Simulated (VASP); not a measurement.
# ErBe (P-6m2) in VASP: further runs

The runs below take ErBe through single point, relaxation of cell and atoms, with PBE.

Program: VASP 6.6.1. These are calculated values, not measurements. Logs are shortened: lines on timing, memory, paths and dates and some standing lists are left out, and cuts for length are marked.

**1. The cell of the first run**

The structure is hexagonal, space group P-6m2 (No. 187). The conventional cell has a = 3.197 Å, b = 3.197 Å, c = 10.001 Å, α = 90.00°, β = 90.00°, γ = 120.00°. Er (site symmetry 3m) has 4 Be at 2.81 to 2.88 Å and 6 Er at 3.20 Å within 3.7 Å. Be (site symmetry -6m2) has 2 Er at 2.88 Å and 6 Be at 3.20 Å within 3.8 Å. Within 3.7 Å of Be (site symmetry -6m2) lie 6 Er at 2.81 Å and 6 Be at 3.20 Å.

The cell was generated, and may not be a known phase.

**2. Single point, PBE**

INCAR

```
PREC = Accurate
ENCUT = 600
EDIFF = 1E-6
ISMEAR = 0
SIGMA = 0.2
LREAL = False
LASPH = True
NELM = 200
ALGO = Normal
ISIF = 2
LWAVE = False
LCHARG = False
GGA = PE
NBANDS = 19
GGA_COMPAT = False
LMAXMIX = 6
```

KPOINTS

```
Automatic mesh
0
Gamma
  6 6 3
```

POSCAR

```
ErBe
1.0
    3.1968078772     -0.0000000027      0.0000000000
   -1.5984039363      2.7685168340      0.0000000000
    0.0000000000      0.0000000000     10.0007244832
Er Be
2 2
Direct
    0.6666666667      0.3333333333      0.7122842191
    0.6666666667      0.3333333333      0.2877157809
    0.6666666667      0.3333333333      0.0000000000
    0.3333333333      0.6666666667      0.5000000000
```

Potentials or basis: VASP PAW PBE potentials, release 64 (Er_3, Be), 4f in core.

Command:

```console
> cat potpaw_PBE.64/Er_3/POTCAR potpaw_PBE.64/Be/POTCAR > POTCAR
> mpirun -np 1 vasp_std > vasp.out
```

OUTCAR:

```text
PREC = Accurate
   ENCUT = 600
   EDIFF = 1E-6
   ISMEAR = 0
   LREAL = False
   LASPH = True
   NELM = 200
   ISIF = 2
   GGA = PE

 ion  position               nearest neighbor table
   1  0.667  0.333  0.712-   4 2.81   4 2.81   4 2.81   3 2.88
   2  0.667  0.333  0.288-   4 2.81   4 2.81   4 2.81   3 2.88
   3  0.667  0.333  0.000-   1 2.88   2 2.88
   4  0.333  0.667  0.500-   1 2.81   2 2.81   1 2.81   2 2.81   1 2.81   2 2.81

  LATTYP: Found a hexagonal cell.
 ALAT       =     3.1968078772
 C/A-ratio  =     3.1283470472

  Lattice vectors:

 A1 = (   3.1968078772,  -0.0000000027,   0.0000000000)
 A2 = (  -1.5984039363,   2.7685168340,   0.0000000000)
 A3 = (   0.0000000000,   0.0000000000,  10.0007244832)

Analysis of symmetry for initial positions (statically):
=====================================================================
 Subroutine PRICEL returns:
 Original cell was already a primitive cell.

 Routine SETGRP: Setting up the symmetry group for a
 hexagonal supercell.

 Subroutine GETGRP returns: Found 12 space group operations
 (whereof 12 operations were pure point group operations)
 out of a pool of 24 trial point group operations.

The static configuration has the point symmetry D_3h.

Analysis of symmetry for dynamics (positions and initial velocities):
=====================================================================
 Subroutine PRICEL returns:
 Original cell was already a primitive cell.

 Routine SETGRP: Setting up the symmetry group for a
 hexagonal supercell.

 Subroutine GETGRP returns: Found 12 space group operations
 (whereof 12 operations were pure point group operations)
 out of a pool of 24 trial point group operations.

The dynamic configuration has the point symmetry D_3h.

 Subroutine INISYM returns: Found 12 space group operations
 (whereof 12 operations are pure point group operations),
 and found     1 'primitive' translations

----------------------------------------------------------------------------------------

                                     Primitive cell

  volume of cell :      88.5106

  direct lattice vectors                    reciprocal lattice vectors
     3.196807877 -0.000000003  0.000000000     0.312812042  0.180602116  0.000000000
    -1.598403936  2.768516834  0.000000000     0.000000000  0.361204233  0.000000000
     0.000000000  0.000000000 10.000724483     0.000000000  0.000000000  0.099992756

  length of vectors
     3.196807877  3.196807877 10.000724483     0.361204233  0.361204233  0.099992756

  position of ions in fractional coordinates (direct lattice)
     0.666666667  0.333333333  0.712284219
     0.666666667  0.333333333  0.287715781
     0.666666667  0.333333333  0.000000000
     0.333333333  0.666666667  0.500000000

  ion indices of the primitive-cell ions
   primitive index   ion index
                 1           1
                 2           2
                 3           3
                 4           4

----------------------------------------------------------------------------------------

 KPOINTS: Automatic mesh

Automatic generation of k-mesh.
 Grid dimensions read from file:
 generate k-points for:    6    6    3

 Generating k-lattice:

  Cartesian coordinates                     Fractional coordinates (reciprocal lattice)
     0.052135340  0.030100353  0.000000000     0.166666667 -0.000000000  0.000000000
     0.000000000  0.060200706  0.000000000     0.000000000  0.166666667  0.000000000
     0.000000000  0.000000000  0.033330919     0.000000000  0.000000000  0.333333333

  Length of vectors
     0.060200706  0.060200706  0.033330919

  Shift w.r.t. Gamma in fractional coordinates (k-lattice)
     0.000000000  0.000000000  0.000000000

 Subroutine IBZKPT returns following result:
 ===========================================

 Found     14 irreducible k-points:

 Following reciprocal coordinates:
            Coordinates               Weight
  0.000000  0.000000  0.000000      1.000000
  0.166667 -0.000000  0.000000      6.000000
  0.333333 -0.000000  0.000000      6.000000
  0.500000 -0.000000  0.000000      3.000000
  0.166667  0.166667  0.000000      6.000000
  0.333333  0.166667  0.000000     12.000000
  0.333333  0.333333  0.000000      2.000000
  0.000000  0.000000  0.333333      2.000000
  0.166667 -0.000000  0.333333     12.000000
  0.333333 -0.000000  0.333333     12.000000
  0.500000 -0.000000  0.333333      6.000000
  0.166667  0.166667  0.333333     12.000000
  0.333333  0.166667  0.333333     24.000000
  0.333333  0.333333  0.333333      4.000000
   k-points           NKPTS =     14   k-points in BZ     NKDIM =     14   number of bands    NBANDS=     19
   number of dos      NEDOS =    301   number of ions     NIONS =      4
   total plane-waves  NPLWV =  62720
   dimension x,y,z NGX =    28 NGY =   28 NGZ =   80
   dimension x,y,z NGXF=    56 NGYF=   56 NGZF=  160
   ions per type =               2   2
[... 115 lines left out ...]

 k-point     5 :       0.1667    0.1667    0.0000
  band No.  band energies     occupation
      1     -21.7549      2.00000
      2     -21.7519      2.00000
      3     -21.5105      2.00000
      4     -21.4817      2.00000
      5     -21.3236      2.00000
      6     -21.3216      2.00000
[... 11 lines left out ...]
     18       6.9839      0.00000
     19       7.8716      0.00000

 k-point     6 :       0.3333    0.1667    0.0000
  band No.  band energies     occupation
      1     -22.0572      2.00000
      2     -22.0539      2.00000
      3     -21.5089      2.00000
      4     -21.5065      2.00000
      5     -21.4399      2.00000
      6     -21.4135      2.00000
[... 11 lines left out ...]
     18       5.7921      0.00000
     19       6.6930      0.00000

 k-point     7 :       0.3333    0.3333    0.0000
  band No.  band energies     occupation
      1     -21.8707      2.00000
      2     -21.8689      2.00000
      3     -21.8686      2.00000
      4     -21.8650      2.00000
      5     -21.4163      2.00000
      6     -21.3907      2.00000
[... 11 lines left out ...]
     18       5.4203      0.00000
     19       5.6128      0.00000

 k-point     8 :       0.0000    0.0000    0.3333
  band No.  band energies     occupation
      1     -21.6264      2.00000
      2     -21.5936      2.00000
      3     -21.1089      2.00000
      4     -21.1089      2.00000
      5     -21.1075      2.00000
      6     -21.1075      2.00000
[... 11 lines left out ...]
     18       7.8510      0.00000
     19       7.8679      0.00000

 k-point     9 :       0.1667   -0.0000    0.3333
  band No.  band energies     occupation
      1     -21.5806      2.00000
      2     -21.5493      2.00000
      3     -21.3979      2.00000
      4     -21.3960      2.00000
      5     -21.1727      2.00000
      6     -21.1710      2.00000
[... 11 lines left out ...]
     18       7.2335      0.00000
     19       7.2670      0.00000

 k-point    10 :       0.3333   -0.0000    0.3333
  band No.  band energies     occupation
      1     -21.9370      2.00000
      2     -21.9340      2.00000
      3     -21.4871      2.00000
      4     -21.4590      2.00000
      5     -21.2975      2.00000
      6     -21.2956      2.00000
[... 11 lines left out ...]
     18       7.2195      0.00000
     19       7.6133      0.00000

 k-point    11 :       0.5000   -0.0000    0.3333
  band No.  band energies     occupation
      1     -22.1896      2.00000
      2     -22.1863      2.00000
      3     -21.4399      2.00000
      4     -21.4133      2.00000
      5     -21.3587      2.00000
      6     -21.3566      2.00000
[... 11 lines left out ...]
     18       6.9078      0.00000
     19       7.9415      0.00000

 k-point    12 :       0.1667    0.1667    0.3333
  band No.  band energies     occupation
      1     -21.7548      2.00000
      2     -21.7520      2.00000
      3     -21.5105      2.00000
      4     -21.4817      2.00000
      5     -21.3236      2.00000
      6     -21.3216      2.00000
[... 11 lines left out ...]
     18       6.6042      0.00000
     19       7.4295      0.00000

 k-point    13 :       0.3333    0.1667    0.3333
  band No.  band energies     occupation
      1     -22.0571      2.00000
      2     -22.0539      2.00000
      3     -21.5089      2.00000
      4     -21.5065      2.00000
      5     -21.4400      2.00000
      6     -21.4134      2.00000
[... 11 lines left out ...]
     18       5.7597      0.00000
     19       7.3695      0.00000

 k-point    14 :       0.3333    0.3333    0.3333
  band No.  band energies     occupation
      1     -21.8707      2.00000
      2     -21.8689      2.00000
      3     -21.8686      2.00000
      4     -21.8651      2.00000
      5     -21.4164      2.00000
      6     -21.3906      2.00000
[... 11 lines left out ...]
     18       5.8020      0.00000
     19       5.8151      0.00000

------------------------ aborting loop because EDIFF is reached ----------------------------------------

  FORCE on cell =-STRESS in cart. coord.  units (eV):
  Direction    XX          YY          ZZ          XY          YZ          ZX
  --------------------------------------------------------------------------------------
  -------------------------------------------------------------------------------------
  Total        0.2881056      0.2881056      0.2488658     -0.0000000     -0.0000000      0.0000000
  in kB        5.2151546      5.2151546      4.5048523     -0.0000000     -0.0000000      0.0000000
  external PRESSURE =       4.9783872 kB  Pullay stress =       0.0000000 kB

 VOLUME and BASIS-vectors are now :
 -----------------------------------------------------------------------------
  energy-cutoff  :      600.00
  volume of cell :       88.51
      direct lattice vectors                 reciprocal lattice vectors
     3.196807877 -0.000000003  0.000000000     0.312812042  0.180602116  0.000000000
    -1.598403936  2.768516834  0.000000000     0.000000000  0.361204233  0.000000000
     0.000000000  0.000000000 10.000724483     0.000000000  0.000000000  0.099992756

 POSITION                                       TOTAL-FORCE (eV/Angst)
 -----------------------------------------------------------------------------------
      1.59840      0.92284      7.12336         0.000000      0.000000      0.088591
      1.59840      0.92284      2.87737         0.000000     -0.000000     -0.088591
      1.59840      0.92284      0.00000        -0.000000      0.000000      0.000000
      0.00000      1.84568      5.00036        -0.000000      0.000000      0.000000
 -----------------------------------------------------------------------------------
    total drift:                               -0.000000      0.000000      0.000000

  FREE ENERGIE OF THE ION-ELECTRON SYSTEM (eV)
  ---------------------------------------------------
  free  energy   TOTEN  =       -12.8868870275 eV

  energy  without entropy=      -12.8116590020  energy(sigma->0) =      -12.84927301
```

Run time: 18 s. Hardware: 1 thread of Intel Xeon Platinum 8559C (Emerald Rapids), shared host; peak memory 0.23 GiB.

Results:

- Free energy: -12.8869 eV
- Pressure: 0.5 GPa
- Largest force: 0.089 eV/Å
- Band gap on the k mesh: zero (bands 11 and 12 overlap by 0.63 eV)

Forces in eV/Å, atoms in the order of the input:
```
Er   0.000  0.000  0.089
Er   0.000  0.000 -0.089
Be   0.000  0.000  0.000
Be   0.000  0.000  0.000
```

Caveat: the k points lie up to 0.38 Å⁻¹ apart, too coarse for converged energies and pressures of a metal; spin-orbit coupling is left out, which moves the levels of the heavy elements; the 4f electrons are frozen in the core, so they carry no moment and show no levels. Spin polarisation is off, so any magnetic state and its effect on volume and gap are missing.

**3. Relaxation of cell and atoms, PBE**

INCAR

```
SYSTEM = ErBe
PREC = Accurate
ENCUT = 600
EDIFF = 1E-7
ISMEAR = 0
SIGMA = 0.2
LREAL = .False.
LASPH = .True.
NELM = 200
ALGO = Normal
ISIF = 3
LWAVE = .False.
LCHARG = .False.
GGA = PE
IBRION = 2
NSW = 36
EDIFFG = -0.08
GGA_COMPAT = .False.
NELMIN = 4
LMAXMIX = 6
```

KPOINTS

```
regular mesh
0
Gamma
  7 7 4
  0 0 0
```

POSCAR

```
ErBe
1.0
    3.0745283100      0.0000000000      0.0000000000
   -1.5372641600      2.6626196200      0.0000000000
    0.0000000000      0.0000000000      4.9307318500
Er Be
1 1
Direct
    0.6666666700      0.3333333300      0.5000000000
    0.3333333300      0.6666666700      0.0000000000
```

Potentials or basis: VASP PAW PBE potentials, release 64 (Er_3, Be), 4f in core.

Command:

```console
> cat potpaw_PBE.64/Er_3/POTCAR potpaw_PBE.64/Be/POTCAR > POTCAR
> mpirun -np 1 vasp_std > vasp.out
```

Wall time 62 s (1 thread of Intel Xeon Platinum 8559C (Emerald Rapids), shared host); peak memory 0.19 GiB.

The run converged. Its results:

```
Free energy                           : -7.2403 eV
Relaxed volume                        : 22.04 Å³/atom
Relaxed cell                          : a = 3.629 Å, b = 3.629 Å, c = 3.864 Å, α = 90.00°, β = 90.00°, γ = 120.00°
Space group after relaxing (to 0.1 Å) : P-6m2 (No. 187)
Energy gained by relaxing             : 164.0 meV/atom
Ionic steps                           : 12
Pressure after relaxing               : 0.0 GPa
Band gap on the k mesh                : zero (an odd number of electrons rules out a gap without spin polarisation)
```

Stress tensor (GPa, compression positive):
```
 0.04  0.00  0.00
 0.00  0.04  0.00
 0.00  0.00 -0.05
```

The path:
| step | energy change (eV) | largest force (eV/Å) | pressure (GPa) | volume (Å³) |
| --- | --- | --- | --- | --- |
| 1 | 0.0000 | 0.0000 | 0.94 | 40.36 |
| 2 | -0.1797 | 0.0000 | 0.50 | 40.95 |
| 3 | -0.2702 | 0.0000 | 0.86 | 41.33 |
| 4 | -0.2951 | 0.0000 | 3.69 | 41.30 |
| 5 | 0.0851 | 0.0000 | 9.34 | 37.64 |
| 6 | -0.2291 | 0.0000 | 5.29 | 40.67 |
| 7 | -0.2862 | 0.0000 | 4.28 | 41.10 |
| 8 | -0.2733 | 0.0000 | -3.24 | 47.58 |
| 9 | -0.3186 | 0.0000 | 0.37 | 43.96 |
| 10 | -0.3187 | 0.0000 | 0.44 | 43.90 |
| 11 | -0.3257 | 0.0000 | 0.22 | 43.99 |
| 12 | -0.3281 | 0.0000 | 0.01 | 44.08 |

Final structure:
```yaml
crystal:
  lattice:
    - [3.62923, 0.00000, 0.00000]
    - [-1.81461, 3.14300, 0.00000]
    - [0.00000, 0.00000, 3.86398]
  atoms:
    - { symbol: Er, position: [0.66667, 0.33333, 0.50000] }
    - { symbol: Be, position: [0.33333, 0.66667, 0.00000] }
```

Levels at points of the mesh, in eV from the Fermi level:
```
           k point  band 3  band 4  band 5  band 6  band 7  band 8
(0.00, 0.00, 0.00)  -24.42   -6.34   -0.27    1.33    1.33    2.47
(0.00, 0.00, 0.50)  -24.41   -3.88   -3.44    2.34    2.34    2.54
```

Caveat: a cell axis changed by over 15 % at a fixed basis, so the end point is rough; spin-orbit coupling is left out, which moves the levels of the heavy elements; the 4f electrons are frozen in the core, so they carry no moment and show no levels.

**4. Relaxation of cell and atoms, PBE**

INCAR

```
SYSTEM = ErBe
  PREC = Accurate
  ENCUT = 600
  EDIFF = 1E-7
  ISMEAR = 0
  SIGMA = 0.2
  LREAL = .FALSE.
  LASPH = .TRUE.
  NELM = 200
  ALGO = Normal
  ISIF = 3
  LWAVE = .FALSE.
  LCHARG = .FALSE.
  GGA = PE
  IBRION = 2
  NSW = 36
  EDIFFG = -0.08
  GGA_COMPAT = .FALSE.
  NELMIN = 4
  LMAXMIX = 6
```

KPOINTS

```
regular mesh
0
G
  7 7 4
  0 0 0
```

POSCAR

```
ErBe
1.0
    3.0806016200      0.0000000000      0.0000000000
   -1.5403008100      2.6678792600      0.0000000000
    0.0000000000      0.0000000000      4.9290398900
Er Be
1 1
Direct
    0.3333333300      0.6666666700      0.5000000000
    0.0000000000      0.0000000000      0.0000000000
```

Command:

```console
> cat potpaw_PBE.64/Er_3/POTCAR potpaw_PBE.64/Be/POTCAR > POTCAR
> mpirun -np 1 vasp_std > vasp.out
```

Run time: 66 s. Hardware: 1 thread of Intel Xeon Platinum 8559C (Emerald Rapids), shared host; peak memory 0.21 GiB.

Results (log left out):

```
Free energy                           : -7.2403 eV
Relaxed volume                        : 22.04 Å³/atom
Relaxed cell                          : a = 3.628 Å, b = 3.628 Å, c = 3.867 Å, α = 90.00°, β = 90.00°, γ = 120.00°
Space group after relaxing (to 0.1 Å) : P-6m2 (No. 187)
Energy gained by relaxing             : 160.8 meV/atom
Ionic steps                           : 12
Pressure after relaxing               : 0.0 GPa
Band gap on the k mesh                : zero (an odd number of electrons rules out a gap without spin polarisation)
```

Stress tensor (GPa, compression positive):
```
 0.05  0.00  0.00
 0.00  0.05  0.00
 0.00  0.00 -0.09
```

The path:
| step | energy change (eV) | largest force (eV/Å) | pressure (GPa) | volume (Å³) |
| --- | --- | --- | --- | --- |
| 1 | 0.0000 | 0.0000 | 0.77 | 40.51 |
| 2 | -0.1761 | 0.0000 | 0.48 | 40.98 |
| 3 | -0.2638 | 0.0000 | 1.00 | 41.23 |
| 4 | -0.2763 | 0.0000 | 1.63 | 41.26 |
| 5 | -0.2772 | 0.0000 | 2.14 | 41.25 |
| 6 | -0.2751 | 0.0000 | 3.25 | 41.17 |
| 7 | -0.2680 | 0.0000 | 4.94 | 40.70 |
| 8 | -0.2479 | 0.0000 | -3.53 | 48.03 |
| 9 | -0.3082 | 0.0000 | 0.54 | 43.86 |
| 10 | -0.3083 | 0.0000 | 0.63 | 43.77 |
| 11 | -0.3185 | 0.0000 | 0.30 | 43.94 |
| 12 | -0.3216 | 0.0000 | 0.00 | 44.08 |

Final structure:
```
Er Be
1.0
     3.62805    0.00000    0.00000
    -1.81403    3.14199    0.00000
     0.00000    0.00000    3.86704
Er Be
1 1
Direct
  0.33333 0.66667 0.50000
  0.00000 0.00000 0.00000
```

Levels at points of the mesh, in eV from the Fermi level:
```
           k point  band 1  band 2  band 3  band 4  band 5  band 6  band 7  band 8  band 9
(0.00, 0.00, 0.00)  -24.52  -24.42  -24.42   -6.34   -0.27    1.34    1.34    2.46    4.73
(0.00, 0.00, 0.50)  -24.66  -24.41  -24.41   -3.88   -3.45    2.34    2.34    2.54    2.54
```

Caveat: a cell axis changed by over 15 % at a fixed basis, so the end point is rough; spin-orbit coupling is left out, which moves the levels of the heavy elements; the 4f electrons are frozen in the core, so they carry no moment and show no levels. Spin polarisation is off, so any magnetic state and its effect on volume and gap are missing.

**5. Summary**

```csv
task,cell,k mesh,gap on the mesh (eV),pressure (GPa),relaxed volume (Å³/atom)
single point,"a = 3.197, b = 3.197, c = 10.001 Å, angles 90.0, 90.0, 120.0°, 4 atoms, atomic positions A",6 × 6 × 3,none,0.5,-
relaxation of cell and atoms,"relaxed from a = 3.075, b = 3.075, c = 4.931 Å, angles 90.0, 90.0, 120.0°, 2 atoms, atomic positions B",7 × 7 × 4,none,0.0,22.04
relaxation of cell and atoms,"relaxed from a = 3.081, b = 3.081, c = 4.929 Å, angles 90.0, 90.0, 120.0°, 2 atoms, atomic positions B",7 × 7 × 4,none,0.0,22.04
```

Alike in all rows: level PBE; potentials or basis VASP PAW PBE potentials, release 64 (Er_3, Be), 4f in core; no spin polarisation; cutoff (eV) 600; smearing gaussian 0.2 eV.

Caveats: some runs use coarse meshes; spin-orbit coupling is left out, which moves the levels of the heavy elements; the 4f electrons are frozen in the core, so they carry no moment and show no levels; a cell axis changed by over 15 % at a fixed basis, so the end point is rough (at least some runs).

Total energies depend on the potentials used, so only differences within one code and one set of settings carry meaning.
